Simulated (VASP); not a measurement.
Wanted: the native input for a VASP 6.6.1 run.

```yaml
Task: single point
Functional: PBE
Potentials_or_basis: VASP PAW PBE potentials, release 64 (Sr_sv, O, Ti_sv)
Cutoff: 520 eV
k_mesh: 8 × 8 × 1
Occupations: gaussian, width 0.03 eV
Spin: no spin polarisation
Dipole_correction: yes
Further_INCAR_settings: ALGO = Normal; EDIFF = 1e-06; NBANDS = 37; NELMDL = -8
```

The structure of Sr2TiO4 lies in POSCAR:

```
Sr2TiO4
1.0
    3.9365171079      0.0000000000      0.0000000000
    0.0000000000      3.9365171079      0.0000000000
    0.0000000000      0.0000000000     17.9365171079
Sr O Ti
2 4 1
Direct
    0.0000000000      0.0000000000      0.3990173714
    0.0000000000      0.0000000000      0.6009825621
    0.5000000000      0.5000000000      0.3899169449
    0.0000000000      0.5000000000      0.5000000031
    0.5000000000      0.0000000000      0.5000000031
    0.5000000000      0.5000000000      0.6100830918
    0.5000000000      0.5000000000      0.5000000236
```

The input as run:

INCAR

```
SYSTEM = Sr2TiO4
ALGO = Normal
DIPOL = 0.5 0.5 0.500
EDIFF = 1E-6
ENCUT = 520
GGA = PE
GGA_COMPAT = .False.
IDIPOL = 3
ISIF = 2
ISMEAR = 0
LASPH = .True.
LCHARG = .True.
LDIPOL = .True.
LELF = .True.
LREAL = .False.
LVACPOTAV = .True.
LVHAR = .True.
LWAVE = .False.
NBANDS = 37
NELM = 120
NELMDL = -8
PREC = Accurate
SIGMA = 0.03
```

KPOINTS

```
k-points
0
Gamma
  8 8 1
  0 0 0
```

Potentials or basis: VASP PAW PBE potentials, release 64 (Sr_sv, O, Ti_sv).

Launch:

```sh
$ cat potpaw_PBE.64/Sr_sv/POTCAR potpaw_PBE.64/O/POTCAR potpaw_PBE.64/Ti_sv/POTCAR > POTCAR
$ mpirun -np 1 vasp_std > vasp.out
```

It gave:

| Item | Value |
| --- | --- |
| Largest force | 0.051 eV/Å |
| Band gap on the k mesh | 1.92 eV (least direct gap 2.02 eV) |

It took 4.7 min on 1 thread of Intel Xeon 8481C, with other jobs on the host, peak memory 0.44 GiB.
